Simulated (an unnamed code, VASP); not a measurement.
**Na: VASP beside the unnamed code**

Contents of INCAR:

```
SYSTEM = Na
ALGO = Normal
EDIFF = 1E-6
ENCUT = 520
GGA = CA
ISIF = 2
ISMEAR = -1
LASPH = .TRUE.
LCHARG = .FALSE.
LREAL = .FALSE.
LWAVE = .FALSE.
NBANDS = 22
NELM = 60
PREC = Accurate
SIGMA = 0.1
```

The input KPOINTS:

```
k-points
0
G
  11 11 3
  0 0 0
```

File POSCAR:

```
Na
1.0
    3.7645153812      0.0000000000      0.0000000000
   -1.8822576906      3.2601659530      0.0000000000
    0.0000000000      0.0000000000     12.2203096019
Na
4
Direct
    0.0000000000      0.0000000000      0.0000000000
    0.0000000000      0.0000000000      0.5000000000
    0.3333333333      0.6666666667      0.2500000000
    0.6666666667      0.3333333333      0.7500000000
```

Input for the unnamed code:

```yaml
crystal:
  lattice:
    - [3.7645153812, 0.0, 0.0]
    - [-1.8822576906, 3.260165953, 0.0]
    - [0.0, 0.0, 12.2203096019]
  atoms:
    - { symbol: Na, position: [0.0, 0.0, 0.0] }
    - { symbol: Na, position: [0.0, 0.0, 0.5] }
    - { symbol: Na, position: [0.3333333333, 0.6666666667, 0.25] }
    - { symbol: Na, position: [0.6666666667, 0.3333333333, 0.75] }
hamiltonian:
  xc: lda
  pseudopotentials:
    kind: paw
    paw:
      Na: "pseudopotentials/Na.paw"
basis:
  ecutwfc: 420
  fft_grid_basis: typed
kpoints:
  mp_grid: { grid: [11, 11, 3], shift: [0, 0, 0] }
magnetization:
  spin_polarized: false
scf:
  occupations: { method: fermi_dirac, width: 0.1 }
  lower_state_search: "off"
output:
  stress: true
  write_density: true
  write_potential: true
  elf: true
  volumetric_format: npy
```

Alike in both runs: task single point; functional LDA; k mesh 11 × 11 × 3; occupations fermi-dirac, width 0.1 eV; no spin polarisation.

|  | VASP | unnamed code |
| --- | --- | --- |
| version | VASP 6.6.1 | unnamed code |
| potentials or method | VASP PAW LDA potentials, release 64 (Na_pv) | plane waves (420 eV) with PAW, scalar-relativistic |
| plane-wave cutoff (eV) | 520 | 420 |
| valence electrons in the cell | 28 | 36 |

|  | VASP | unnamed code | unnamed code less VASP |
| --- | --- | --- | --- |
| pressure (GPa) | -0.8 | -0.8 | 0.00 |
| traceless stress, the component that is largest in VASP (GPa) | 0.14 | 0.14 | -0.001 |

The unnamed code warns that its potentials were made for another functional, while VASP's fit it. LDA's correlation is that of Perdew and Zunger in VASP and of Perdew and Wang (1992) in the unnamed code. VASP's potentials hold 28 valence electrons a cell and the unnamed code's 36, so a difference there can come from the potentials and not from the codes.

How long it took:

- unnamed code: 2.9 s of wall time on 2 threads of an Arm Neoverse V2.

Each time is that of a single run on a shared host, so it is rough. A time includes anything else that the run computed. The unnamed code was a development build. These times show the scale of the cost.
